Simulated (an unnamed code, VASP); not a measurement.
TaS2: VASP beside the unnamed code

Contents of INCAR:

```
  PREC = Accurate
  ENCUT = 500
  EDIFF = 1E-6
  ISMEAR = -1
  SIGMA = 0.05
  LREAL = False
  LASPH = True
  NELM = 120
  ALGO = Normal
  ISIF = 2
  LWAVE = False
  LCHARG = False
  GGA = RP
  NBANDS = 18
  GGA_COMPAT = False
```

The input KPOINTS:

```
Automatic mesh
0
Gamma
  9 9 5
```

File POSCAR:

```
TaS2
1.0
    3.4157029551      0.0000000000      0.0000000000
   -1.7078514776      2.9580855309      0.0000000000
    0.0000000000      0.0000000000      5.9749311394
Ta S
1 2
Direct
    0.0000000000      0.0000000000      0.0000000000
    0.6666666667      0.3333333333      0.7500000000
    0.3333333333      0.6666666667      0.2500000000
```

The input input.yaml:

```yaml
crystal:
  lattice:
    - [3.4157029551, 0.0, 0.0]
    - [-1.7078514776, 2.9580855309, 0.0]
    - [0.0, 0.0, 5.9749311394]
  atoms:
    - { symbol: Ta, position: [0.0, 0.0, 0.0] }
    - { symbol: S, position: [0.6666666667, 0.3333333333, 0.75] }
    - { symbol: S, position: [0.3333333333, 0.6666666667, 0.25] }
hamiltonian:
  xc: rpbe
  pseudopotentials: { kind: paw }
kpoints:
  mp_grid: { grid: [9, 9, 5] }
scf:
  occupations: { method: fermi_dirac, width: 0.05 }
output:
  forces: true
  stress: true
  eigenvalues: true
```

Alike in both runs: task single point; functional RPBE; k mesh 9 × 9 × 5; occupations fermi-dirac, width 0.05 eV; no spin polarisation.

```csv
,VASP,unnamed code
version,VASP 6.6.1,unnamed code
potentials or method,"VASP PAW PBE potentials, release 64 (Ta_pv, S)",unnamed-code PAW
plane-wave cutoff (eV),500,420
valence electrons in the cell,23,25
```

|  | VASP | unnamed code | unnamed code less VASP |
| --- | --- | --- | --- |
| gap on the k mesh at the Fermi level (eV) | none | none | - |
| pressure (GPa) | 3.3 | 3.4 | +0.11 |
| traceless stress, the component that is largest in VASP (GPa) | 3.16 | 3.11 | -0.049 |
| rms of the force components (eV/Å) | 0.170 | 0.170 | +0.0002 |

VASP's potentials were made for PBE, not for RPBE. Atom by atom the forces differ by 0.000 eV/Å (rms over components). A gap of «none» marks a metal or a gap that the smearing closes. VASP's potentials hold 23 valence electrons a cell and the unnamed code's 25, so a difference there can come from the potentials and not from the codes.

Spin-orbit coupling is off throughout.

Run times:

|  | VASP | unnamed code |
| --- | --- | --- |
| wall time | not given | 0.99 s |
| run on | 1 core | 2 threads |
| processor | AMD EPYC 7R13 (Zen 3) | Intel Xeon Platinum 8488C (Sapphire Rapids) |
| launch command | `mpirun -np 1 vasp_std > vasp.out` | `dft run input.yaml --threads 2 --pin off --max-ram 5120MiB --backend cpu --events-out ev --progress --plain --runs-dir out` |

Each time is that of a single run on a shared host, so it is rough. A run may also have computed things that aren't shown. The unnamed code was a development build.
